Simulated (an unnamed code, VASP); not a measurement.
## Two plane-wave programs on Zr2Ta3O2

```
Zr Ta O
1.0
     5.61147    0.00000    0.00000
     0.00000    5.61147    0.00000
     0.00000    0.00000    5.51935
Zr Ta O
2 3 2
Direct
  0.00000 0.50000 0.50000
  0.50000 0.00000 0.50000
  0.00000 0.00000 0.50000
  0.00000 0.00000 0.00000
  0.50000 0.50000 0.50000
  0.50000 0.50000 0.17287
  0.50000 0.50000 0.82713
```

Alike in both runs: functional PBE; k mesh 3 × 3 × 3; occupations gaussian, width 0.2 eV; no spin polarisation.

The unnamed code relaxed the structure, and its values are those at the end. VASP's run is a single point on that final structure, the one shown.

```csv
,VASP,unnamed code
version,VASP 6.6.1,unnamed code
potentials or method,"VASP PAW PBE potentials, release 64 (Zr_sv, Ta_sv_GW, O)","scalar-relativistic, plane waves, PAW"
plane-wave cutoff (eV),700,420
valence electrons in the cell,75,75
```

The unnamed code gave:

- gap on the k mesh at the Fermi level (eV): none
- pressure (GPa): 0.3
- rms of the force components (eV/Å): 0.001

**Question.** Which values does VASP return?

**Answer.** gap on the k mesh at the Fermi level (eV): none; pressure (GPa): 0.3; rms of the force components (eV/Å): 0.052.

A gap of «none» marks a metal or a gap that the smearing closes.

The k mesh is coarse, so the values compare programs but aren't converged. Spin-orbit coupling is off throughout.

How long it took:

- unnamed code: 45 s of wall time on 1 thread of an Intel Xeon at 2.7 GHz, started by `dft run input.yaml --threads 1 --pin off --max-ram 2560MiB --backend cpu --events-out ev --progress --plain --runs-dir out`.

Each time is that of a single run on a shared host, so it is rough. The unnamed code's time covers its whole relaxation, of 9 steps. The unnamed code was a development build.
